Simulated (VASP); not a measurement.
Here is a VASP 6.6.1 calculation.

The input INCAR:

```
SYSTEM = Pm
PREC = Accurate ; ENCUT = 600
EDIFF = 1E-6 ; ISMEAR = 0
SIGMA = 0.05 ; LREAL = .False.
LASPH = .True. ; NELM = 200
ALGO = Normal ; ISIF = 2
LWAVE = .False. ; LCHARG = .False.
ISPIN = 2 ; MAGMOM = 5.5
LORBIT = 11 ; LMAXMIX = 6
LDAU = .True. ; LDAUTYPE = 2
LDAUL = 3 ; LDAUU = 6
LDAUJ = 0 ; LDAUPRINT = 1
GGA = PE ; NBANDS = 18
GGA_COMPAT = .False.
```

KPOINTS

```
Automatic mesh
0
Gamma
  8 8 8
  0 0 0
```

Contents of POSCAR:

```
Pm
1.0
   -2.1815084691      2.1815084691      2.1815084691
    2.1815084691     -2.1815084691      2.1815084691
    2.1815084691      2.1815084691     -2.1815084691
Pm
1
Direct
    0.0000000000      0.0000000000      0.0000000000
```

Potentials or basis: VASP PAW PBE potentials, release 64 (Pm).

Run with:

```sh
$ cat potpaw_PBE.64/Pm/POTCAR > POTCAR
$ mpirun -np 1 vasp_std > vasp.out
```

Question: Predict the band gap on the k mesh.

Answer: Zero (filled and empty bands overlap).

Question: What does it give for the net moment?

Answer: 4.96 μB per cell.

Question: Predict the pressure.

Answer: -3.6 GPa.

Question: What does it give for the site moments?

Answer: Pm +4.32 μB.

Eigenvalues of the final occupation matrices:
| site | spin | trace | eigenvalues |
| --- | --- | --- | --- |
| site 1 f | 1 | 4.04 | 0.04 0.04 0.04 0.98 0.98 0.98 0.98 |
| site 1 f | 2 | 0.00 | 0.00 0.00 0.00 0.00 0.00 0.00 0.00 |

Caveat: the magnetic or orbital state may not be the lowest; the cell stands under tension; spin-orbit coupling is left out, which moves the levels of the heavy elements; the U is typed as a test and isn't derived for this compound. The state reached can hang on the start; a lower one may exist.

The PBE+U single point behind this took 1.9 min of wall time on one MPI rank of Intel Xeon 8481C. The host was shared with other jobs.
